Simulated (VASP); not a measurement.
# Ga2AsN (Cm) in VASP: further runs

Runs on Ga2AsN. Level: LDA. Tasks: single point.

Program: VASP 6.6.1. These are calculated values, not measurements. Logs are shortened: lines on timing, memory, paths and dates and some standing lists are left out, and cuts for length are marked.

## Step 1: The cell of the first run

Symmetry: Cm, No. 8, monoclinic system. Conventional cell: a = 11.686 Å, b = 3.546 Å, c = 6.195 Å, α = 90.00°, β = 100.58°, γ = 90.00°. Within 2.6 Å of Ga (site symmetry m) lie 2 N at 1.98 to 1.99 Å and 2 As at 2.36 Å. Ga (site symmetry m) has 3 N at 1.95 to 2.05 Å and 1 As at 2.40 Å within 2.6 Å. Within 2.7 Å of Ga (site symmetry m) lie 2 N at 2.04 Å and 2 As at 2.37 to 2.42 Å. Ga (site symmetry m) has 1 N at 1.93 Å and 3 As at 2.35 to 2.37 Å within 2.6 Å. Within 2.6 Å of N (site symmetry m) lie 4 Ga at 1.93 to 2.05 Å. Within 2.6 Å of N (site symmetry m) lie 4 Ga at 1.95 to 2.04 Å. Within 3.1 Å of As (site symmetry m) lie 4 Ga at 2.35 to 2.40 Å. As (site symmetry m) has 4 Ga at 2.36 to 2.42 Å within 3.1 Å.

## Step 2: Single point, LDA

Contents of INCAR:

```
  ALGO = Normal
  EDIFF = 1E-6
  ENCUT = 600
  GGA = CA
  GGA_COMPAT = False
  ISIF = 2
  ISMEAR = 0
  LASPH = True
  LCHARG = True
  LELF = True
  LREAL = False
  LVHAR = True
  LWAVE = False
  NBANDS = 46
  NELM = 120
  PREC = Accurate
  SIGMA = 0.1
```

Contents of KPOINTS:

```
k-points
0
Gamma
  6 6 4
```

Contents of POSCAR:

```
Ga2AsN
1.0
   -2.5073500249      2.5073500249      0.0000000000
   -2.4944688425     -5.0018188674      2.4584094351
    2.5416810644      2.5416810644      5.0455743534
Ga N As
4 2 2
Direct
    0.0234378610      0.0468757221      0.0459342837
    0.7628699787      0.5257399575      0.2202485257
    0.4763679419     -0.0472641162      0.4448960032
    0.2362207583      0.4724415167      0.7972106228
    0.1955585643      0.3911171286      0.0860433489
    0.9328755440      0.8657510881      0.2887812681
    0.6816141172      0.3632282343      0.5497658440
    0.4410552345      0.8821104690      0.8171201036
```

Potentials or basis: VASP PAW LDA potentials, release 64 (Ga_d, N, As).

Command:

```bash
$ cat potpaw_LDA.64/Ga_d/POTCAR potpaw_LDA.64/N/POTCAR potpaw_LDA.64/As/POTCAR > POTCAR
$ mpirun -np 1 vasp_std > vasp.out
```

OUTCAR:

```text
EDIFF = 1E-6
   ENCUT = 600
   GGA = CA
   ISIF = 2
   ISMEAR = 0
   LASPH = True
   LREAL = False
   NELM = 120
   PREC = Accurate

 ion  position               nearest neighbor table
   1  0.023  0.047  0.046-   5 1.98   6 1.99   8 2.36   8 2.36
   2  0.763  0.526  0.220-   6 1.95   5 2.05   5 2.05   7 2.40
   3  0.476  0.953  0.445-   6 2.04   6 2.04   7 2.37   8 2.42
   4  0.236  0.472  0.797-   5 1.93   7 2.35   7 2.35   8 2.37
   5  0.196  0.391  0.086-   4 1.93   1 1.98   2 2.05   2 2.05
   6  0.933  0.866  0.289-   2 1.95   1 1.99   3 2.04   3 2.04
   7  0.682  0.363  0.550-   4 2.35   4 2.35   3 2.37   2 2.40
   8  0.441  0.882  0.817-   1 2.36   1 2.36   4 2.37   3 2.42

  LATTYP: Found a base centered monoclinic cell.
 ALAT       =    11.6860500881
 B/A-ratio  =     0.3034325871
 C/A-ratio  =     0.5301197989
 COS(beta)  =    -0.1836886678

  Lattice vectors:

 A1 = (  -5.0018188674,  -2.4944688425,   2.4584094351)
 A2 = (  -2.4944688425,  -5.0018188674,   2.4584094351)
 A3 = (   2.5416810644,   2.5416810644,   5.0455743534)

Analysis of symmetry for initial positions (statically):
=====================================================================
 Subroutine PRICEL returns:
 Original cell was already a primitive cell.

 Routine SETGRP: Setting up the symmetry group for a
 base centered monoclinic supercell.

 Subroutine GETGRP returns: Found  2 space group operations
 (whereof  2 operations were pure point group operations)
 out of a pool of  4 trial point group operations.

The static configuration has the point symmetry C_1h.

Analysis of symmetry for dynamics (positions and initial velocities):
=====================================================================
 Subroutine PRICEL returns:
 Original cell was already a primitive cell.

 Routine SETGRP: Setting up the symmetry group for a
 base centered monoclinic supercell.

 Subroutine GETGRP returns: Found  2 space group operations
 (whereof  2 operations were pure point group operations)
 out of a pool of  4 trial point group operations.

The dynamic configuration has the point symmetry C_1h.

 Subroutine INISYM returns: Found  2 space group operations
 (whereof  2 operations are pure point group operations),
 and found     1 'primitive' translations

----------------------------------------------------------------------------------------

                                     Primitive cell

  volume of cell :     126.1700

  direct lattice vectors                    reciprocal lattice vectors
    -2.507350025  2.507350025  0.000000000    -0.249548540  0.149278904  0.050510292
    -2.494468842 -5.001818867  2.458409435    -0.100269636 -0.100269636  0.101020585
     2.541681064  2.541681064  5.045574353     0.048855453  0.048855453  0.148972146

  length of vectors
     3.545928411  6.106090708  6.195006523     0.295143955  0.174106744  0.164214527

  position of ions in fractional coordinates (direct lattice)
     0.023437861  0.046875722  0.045934284
     0.762869979  0.525739958  0.220248526
     0.476367942  0.952735884  0.444896003
     0.236220758  0.472441517  0.797210623
     0.195558564  0.391117129  0.086043349
     0.932875544  0.865751088  0.288781268
     0.681614117  0.363228234  0.549765844
     0.441055234  0.882110469  0.817120104

  ion indices of the primitive-cell ions
   primitive index   ion index
                 1           1
                 2           2
                 3           3
                 4           4
                 5           5
                 6           6
                 7           7
                 8           8

----------------------------------------------------------------------------------------

 KPOINTS: k-points

Automatic generation of k-mesh.
 Grid dimensions read from file:
 generate k-points for:    6    6    4

 Generating k-lattice:

  Cartesian coordinates                     Fractional coordinates (reciprocal lattice)
    -0.041591423  0.024879817  0.008418382     0.166666667 -0.000000000  0.000000000
    -0.016711606 -0.016711606  0.016836764     0.000000000  0.166666667 -0.000000000
     0.012213863  0.012213863  0.037243037     0.000000000  0.000000000  0.250000000

  Length of vectors
     0.049190659  0.029017791  0.041053632

  Shift w.r.t. Gamma in fractional coordinates (k-lattice)
     0.000000000  0.000000000  0.000000000

 Subroutine IBZKPT returns following result:
 ===========================================

 Found     47 irreducible k-points:

 Following reciprocal coordinates:
            Coordinates               Weight
  0.000000  0.000000  0.000000      1.000000
  0.166667 -0.000000 -0.000000      4.000000
  0.333333 -0.000000 -0.000000      4.000000
  0.500000  0.000000 -0.000000      2.000000
  0.000000  0.166667 -0.000000      2.000000
  0.166667  0.166667 -0.000000      4.000000
[... 16 lines left out ...]
  0.500000  0.166667  0.250000      4.000000
 -0.333333  0.166667  0.250000      4.000000
 [... further k-points ...]
   k-points           NKPTS =     47   k-points in BZ     NKDIM =     47   number of bands    NBANDS=     46
   number of dos      NEDOS =    301   number of ions     NIONS =      8
   total plane-waves  NPLWV =  70000
   dimension x,y,z NGX =    28 NGY =   50 NGZ =   50
   dimension x,y,z NGXF=    56 NGYF=  100 NGZF=  100
   ions per type =               4   2   2
   NGX,Y,Z   is equivalent  to a cutoff of  13.13, 13.61, 13.42 a.u.
   NGXF,Y,Z  is equivalent  to a cutoff of  26.25, 27.23, 26.84 a.u.
 SYSTEM =  unknown system
   PREC   = accura    normal or accurate (medium, high low for compatibility)
   ISTART =      0    job   : 0-new  1-cont  2-samecut
   ICHARG =      2    charge: 1-file 2-atom 10-const
   ISPIN  =      1    spin polarized calculation?
   LNONCOLLINEAR =      F non collinear calculations
   LSORBIT =      F    spin-orbit coupling
   LASPH  =      T    aspherical Exc in radial PAW
   ENCUT  =  600.0 eV  44.10 Ry    6.64 a.u.   7.08 12.20 12.37*2*pi/ulx,y,z
   NELM   =    120;   NELMIN=  2; NELMDL= -5     # of ELM steps
   EDIFF  = 0.1E-05   stopping-criterion for ELM
   LREAL  =      F    real-space projection
   EDIFFG = 0.1E-04   stopping-criterion for IOM
   NSW    =      0    number of steps for IOM
   IBRION =     -1    ionic relax: 0-MD 1-quasi-New 2-CG
   NFREE  =      0    steps in history (QN), initial steepest desc. (CG)
   ISIF   =      2    stress and relaxation
   ISYM   =      2    0-nonsym 1-usesym 2-fastsym
   POTIM  = 0.5000    time-step for ionic-motion
   TEBEG  =    0.0;   TEEND  =   0.0 temperature during run
   PSTRESS=    0.0 pullay stress
   NELECT =      72.0000    total number of electrons
   NUPDOWN=      -1.0000    fix difference up-down
   EMIN   =  10.00;   EMAX   =-10.00  energy-range for DOS
   EFERMI =   0.00;   METHOD = LEGACY
   ISMEAR =     0;   SIGMA  =   0.10  broadening in eV -4-tet -1-fermi 0-gaus
   EFERMI_NEDOS =   21; number of points for ismear=-14 and -15
   IALGO  =     38    algorithm
   IMIX   =      4    mixing-type and parameters
     AMIX     =   0.40;   BMIX     =  1.00
     AMIX_MAG =   1.60;   BMIX_MAG =  1.00
  volume/ion in A,a.u.               =      15.77       106.43
  Fermi-wavevector in a.u.,A,eV,Ry     =   1.357897  2.566054 25.087583  1.843885
  Thomas-Fermi vector in A             =   2.484777
   LORBIT       =      0    0 simple, 1 ext, 2 COOP (PROOUT), +10 PAW based schemes
   GGA     = CA    functional components
   LHFCALC =     F    Hartree Fock is set to
   AEXX    =    0.0000 exact exchange contribution
   IVDW    =     0    specifies the selected vdW correction
   LEPSILON=     F    determine dielectric tensor
   LRPA    =     F    only Hartree local field effects (RPA)
 non-spin polarized calculation
 Gauss-broadening in eV      SIGMA  =   0.10
  energy-cutoff  :      600.00
  volume of cell :      126.17
 maximum number of plane-waves:      4236
   NGX = 15   NGY = 25   NGZ = 25

 number of electron      72.0000001 magnetization

 Free energy of the ion-electron system (eV)
  ---------------------------------------------------
  ext. energy  EPLUGINS =         0.00000000
  ---------------------------------------------------
  free energy    TOTEN  =       -45.26420754 eV

  energy without entropy =      -45.25930684  energy(sigma->0) =      -45.26175719

 E-fermi :   6.0206     XC(G=0): -11.1207

 val. band max:        6.0203333403   @ k =   0.0000   0.5000   0.2500
 cond. band min:       6.0257121786   @ k =   0.0000   0.5000  -0.0000
 fundamental gap:      0.0053788382
 Fermi energy:         6.0205816999

 k-point     1 :       0.0000    0.0000    0.0000
  band No.  band energies     occupation
      1     -10.9899      2.00000
      2     -10.7183      2.00000
      3      -9.7550      2.00000
      4      -9.7216      2.00000
      5      -9.7176      2.00000
      6      -9.6605      2.00000
[... 38 lines left out ...]
     45      11.4961      0.00000
     46      11.5639      0.00000

 k-point     2 :       0.1667   -0.0000   -0.0000
  band No.  band energies     occupation
      1     -10.9274      2.00000
      2     -10.7023      2.00000
      3      -9.7607      2.00000
      4      -9.7302      2.00000
      5      -9.6872      2.00000
      6      -9.6485      2.00000
[... 38 lines left out ...]
     45      11.8279      0.00000
     46      12.0660      0.00000

 k-point     3 :       0.3333   -0.0000   -0.0000
  band No.  band energies     occupation
      1     -10.8238      2.00000
      2     -10.6798      2.00000
      3      -9.7653      2.00000
      4      -9.7138      2.00000
      5      -9.6570      2.00000
      6      -9.6473      2.00000
[... 38 lines left out ...]
     45      11.8373      0.00000
     46      12.2295      0.00000

 k-point     4 :       0.5000    0.0000   -0.0000
  band No.  band energies     occupation
      1     -10.7821      2.00000
      2     -10.6736      2.00000
      3      -9.7646      2.00000
      4      -9.7068      2.00000
      5      -9.6516      2.00000
      6      -9.6457      2.00000
[... 920 lines left out ...]
     45      11.5878      0.00000
     46      11.7736      0.00000

 k-point    23 :       0.5000    0.1667    0.2500
  band No.  band energies     occupation
      1     -10.7814      2.00000
      2     -10.6736      2.00000
      3      -9.7738      2.00000
      4      -9.7087      2.00000
      5      -9.6612      2.00000
      6      -9.6444      2.00000
[... 38 lines left out ...]
     45      11.4074      0.00000
     46      12.3180      0.00000

 k-point    24 :      -0.3333    0.1667    0.2500
  band No.  band energies     occupation
      1     -10.8306      2.00000
      2     -10.6734      2.00000
      3      -9.7587      2.00000
      4      -9.7257      2.00000
      5      -9.6605      2.00000
      6      -9.6475      2.00000
[... 38 lines left out ...]
     45      11.5576      0.00000
     46      12.1879      0.00000

 [... further k-points ...]

------------------------ aborting loop because EDIFF is reached ----------------------------------------

  FORCE on cell =-STRESS in cart. coord.  units (eV):
  Direction    XX          YY          ZZ          XY          YZ          ZX
  --------------------------------------------------------------------------------------
  -------------------------------------------------------------------------------------
  Total        0.2978948      0.2978948      0.3416988      0.0010478      0.0578904      0.0578904
  in kB        3.7828347      3.7828347      4.3390825      0.0133057      0.7351244      0.7351246
  external PRESSURE =       3.9682506 kB  Pullay stress =       0.0000000 kB

 VOLUME and BASIS-vectors are now :
 -----------------------------------------------------------------------------
  energy-cutoff  :      600.00
  volume of cell :      126.17
      direct lattice vectors                 reciprocal lattice vectors
    -2.507350025  2.507350025  0.000000000    -0.249548540  0.149278904  0.050510292
    -2.494468842 -5.001818867  2.458409435    -0.100269636 -0.100269636  0.101020585
     2.541681064  2.541681064  5.045574353     0.048855453  0.048855453  0.148972146

 POSITION                                       TOTAL-FORCE (eV/Angst)
 -----------------------------------------------------------------------------------
     -0.05895     -0.05895      0.34700         0.031560      0.031560     -0.014388
     -2.66442     -0.15707      2.40376        -0.005862     -0.005862      0.021885
     -2.44021     -2.44021      4.58697         0.018295      0.018295     -0.018942
      0.25548      0.25548      5.18384        -0.013453     -0.013453     -0.003828
     -1.24727     -1.24727      1.39566        -0.013908     -0.013908      0.016505
     -3.76464     -1.25729      3.58544         0.002729      0.002729     -0.011824
     -1.21778      1.28957      3.66685        -0.002271     -0.002271      0.003106
     -1.22942     -1.22942      6.29143        -0.017091     -0.017091      0.007487
 -----------------------------------------------------------------------------------
    total drift:                               -0.000391     -0.000355     -0.000352

  FREE ENERGIE OF THE ION-ELECTRON SYSTEM (eV)
  ---------------------------------------------------
  free  energy   TOTEN  =       -45.2642075414 eV

  energy  without entropy=      -45.2593068436  energy(sigma->0) =      -45.26175719
```

Wall time 8.2 min (1 thread of Oxide Virtual Turin-like, shared host); peak memory 0.36 GiB.

What came out:

```
Free energy            : -45.2642 eV
Pressure               : 0.4 GPa
Largest force          : 0.047 eV/Å
Band gap on the k mesh : zero (bands 36 and 37 overlap by 0.14 eV)
```

Forces on the atoms (eV/Å):
```
Ga   0.032  0.032 -0.014
Ga  -0.006 -0.006  0.022
Ga   0.018  0.018 -0.019
Ga  -0.013 -0.013 -0.004
N   -0.014 -0.014  0.017
N    0.003  0.003 -0.012
As  -0.002 -0.002  0.003
As  -0.017 -0.017  0.007
```

Stress tensor (GPa, compression positive):
```
0.38 0.00 0.07
0.00 0.38 0.07
0.07 0.07 0.43
```

Levels at points of the mesh, in eV from the Fermi level:
| k point | band 33 | band 34 | band 35 | band 36 | band 37 | band 38 | band 39 | band 40 |
| --- | --- | --- | --- | --- | --- | --- | --- | --- |
| (0.00, 0.00, 0.00) | -1.46 | -1.39 | -0.85 | -0.64 | -0.14 | 0.39 | 2.79 | 3.20 |
| (0.50, 0.00, 0.00) | -4.15 | -3.88 | -3.06 | -2.00 | 2.28 | 2.55 | 2.92 | 3.18 |
| (0.00, 0.50, 0.00) | -2.04 | -1.63 | -0.90 | -0.14 | 0.01 | 0.19 | 1.87 | 2.54 |
| (0.00, 0.00, 0.50) | -2.99 | -1.57 | -1.03 | -0.52 | 1.33 | 1.58 | 2.93 | 3.24 |
| (0.50, 0.00, 0.50) | -3.44 | -2.79 | -2.29 | -1.81 | 0.56 | 0.88 | 1.83 | 2.08 |
| (0.00, 0.50, 0.50) | -2.79 | -2.51 | -1.26 | -0.03 | 1.13 | 1.25 | 2.68 | 2.85 |

Caveat: semilocal functionals underestimate gaps, and a narrow one can read as zero.

(Part 1 of 2 ends here.)
